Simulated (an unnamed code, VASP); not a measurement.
## TlAgS2 in VASP and in the unnamed code

```
CELL_PARAMETERS angstrom
4.19325 0.00000 0.00000
-2.09662 3.63146 0.00000
0.00000 0.00000 6.81029
ATOMIC_POSITIONS crystal
Ag 0.33333 0.66667 0.97591
Tl 0.66667 0.33333 0.52347
S 0.33333 0.66667 0.36145
S 0.66667 0.33333 0.88917
```

Alike in both runs: task single point; functional r2SCAN; k mesh 6 × 6 × 4; occupations fermi-dirac, width 0.02 eV; no spin polarisation.

|  | VASP | unnamed code |
| --- | --- | --- |
| version | VASP 6.6.1 | unnamed code |
| potentials or method | VASP PAW PBE potentials, release 64 (Ag, Tl_d, S) | plane waves |
| plane-wave cutoff (eV) | 550 | 500 |
| valence electrons in the cell | 36 | 44 |

The unnamed code gave:

| Quantity | Value |
| --- | --- |
| pressure (GPa) | 0.0 |
| rms of the force components (eV/Å) | 0.002 |

Problem. Estimate VASP's values.

Solution. Pressure (GPa): -0.1; rms of the force components (eV/Å): 0.007.

VASP's potentials were made for PBE, not for r2SCAN. Atom by atom the forces differ by 0.006 eV/Å (rms over components). VASP's potentials hold 36 valence electrons a cell and the unnamed code's 44, so a difference there can come from the potentials and not from the codes.

Spin-orbit coupling is off throughout.

How long it took:

- unnamed code: 7.7 s of wall time on 4 threads of an Arm Neoverse N1, started by `dft run input.yaml --threads 4 --pin off --max-ram 3686MiB --backend cpu --events-out ev --progress --plain --runs-dir out`.

Each time is that of a single run on a host shared with other jobs, which can slow it. A time includes anything else that the run computed. The unnamed code was a development build. These times show the scale of the cost.
